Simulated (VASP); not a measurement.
A run of VASP 6.6.1:

Contents of INCAR:

```
SYSTEM = KNaICl
PREC = Accurate
ENCUT = 500
EDIFF = 1E-6
ISMEAR = 0
SIGMA = 0.05
LREAL = .False.
LASPH = .True.
NELM = 120
ALGO = Normal
ISIF = 2
LWAVE = .False.
LCHARG = .True.
GGA = PS
LELF = .True.
LVHAR = .True.
NBANDS = 23
GGA_COMPAT = .False.
```

The input KPOINTS:

```
Automatic mesh
0
Gamma
  4 4 2
  0 0 0
```

The input POSCAR:

```
KNaICl
1.0
    4.4261020103      0.0000000000      0.0000000000
    0.0000000000      4.4261020103      0.0000000000
    0.0000000000      0.0000000000      6.6848318089
K Na I Cl
1 1 1 1
Direct
    0.3840966614      0.5000000000      0.4999384545
    0.0363674623      0.0000000000     -0.0209429353
    0.5551986231      0.5000000000      0.0005249467
   -0.0933542474      0.0000000000      0.5117704231
```

Potentials or basis: VASP PAW PBE potentials, release 64 (K_sv, Na_pv, I, Cl).

Command:

```sh
$ cat potpaw_PBE.64/K_sv/POTCAR potpaw_PBE.64/Na_pv/POTCAR potpaw_PBE.64/I/POTCAR potpaw_PBE.64/Cl/POTCAR > POTCAR
$ mpirun -np 1 vasp_std > vasp.out
```

Hardware: 1 thread of Intel(R) Xeon(R) Processor (Emerald Rapids) (shared host).

Question: Estimate the wall time of this run.

Answer: Wall time 48 s on 1 thread of Intel(R) Xeon(R) Processor (Emerald Rapids), with other jobs on the host, peak memory 0.25 GiB. Counts: scf iterations 14, k points 18.
